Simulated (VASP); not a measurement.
Wanted: the native input for a VASP 6.6.1 run.

```
Task                   : single point
Functional             : PBE
Potentials or basis    : VASP PAW PBE potentials, release 64 (Cs_sv, Sn_d, I)
Cutoff                 : 520 eV
k mesh                 : 6 × 6 × 6
Occupations            : gaussian, width 0.03 eV
Spin                   : no spin polarisation
Dipole correction      : no
Further INCAR settings : ALGO = Normal; EDIFF = 1e-07; NBANDS = 30
```

The structure of CsSnI3 lies in POSCAR:

```
CsSnI3
1.0
    6.2057000000      0.0000000000      0.0000000000
    0.0000000000      6.2057000000      0.0000000000
    0.0000000000      0.0000000000      6.1126145000
Cs Sn I
1 1 3
Direct
    0.0000000000      0.0000000000      0.0000000000
    0.5000000000      0.5000000000      0.5000000000
    0.0000000000      0.5000000000      0.5000000000
    0.5000000000      0.0000000000      0.5000000000
    0.5000000000      0.5000000000      0.0000000000
```

This cell differs from its parent crystal: strain +0.000 along x and y, -0.015 along z.

One way to write it, as run:

INCAR

```
SYSTEM = CsSnI3
ALGO = Normal
EDIFF = 1E-7
ENCUT = 520
GGA = PE
ISIF = 2
ISMEAR = 0
LASPH = .TRUE.
LCHARG = .TRUE.
LELF = .TRUE.
LREAL = .FALSE.
LVHAR = .TRUE.
LWAVE = .FALSE.
NBANDS = 30
NELM = 80
PREC = Accurate
SIGMA = 0.03
```

KPOINTS

```
k-points
0
G
  6 6 6
  0 0 0
```

Potentials or basis: VASP PAW PBE potentials, release 64 (Cs_sv, Sn_d, I).

Run with:

```console
$ cat potpaw_PBE.64/Cs_sv/POTCAR potpaw_PBE.64/Sn_d/POTCAR potpaw_PBE.64/I/POTCAR > POTCAR
$ mpirun -np 1 vasp_std > vasp.out
```

It gave:

| Quantity | Value |
| --- | --- |
| Pressure | 0.9 GPa |
| Band gap on the k mesh | 0.20 eV |

Caveat: the cell differs from its parent crystal (strain +0.000 along x and y, -0.015 along z); semilocal functionals underestimate gaps, and a narrow one can read as zero; spin-orbit coupling is left out, which moves the levels of the heavy elements.

It took 5 min on 1 thread of Oxide Virtual Turin-like Processor (shared host), peak memory 0.46 GiB.
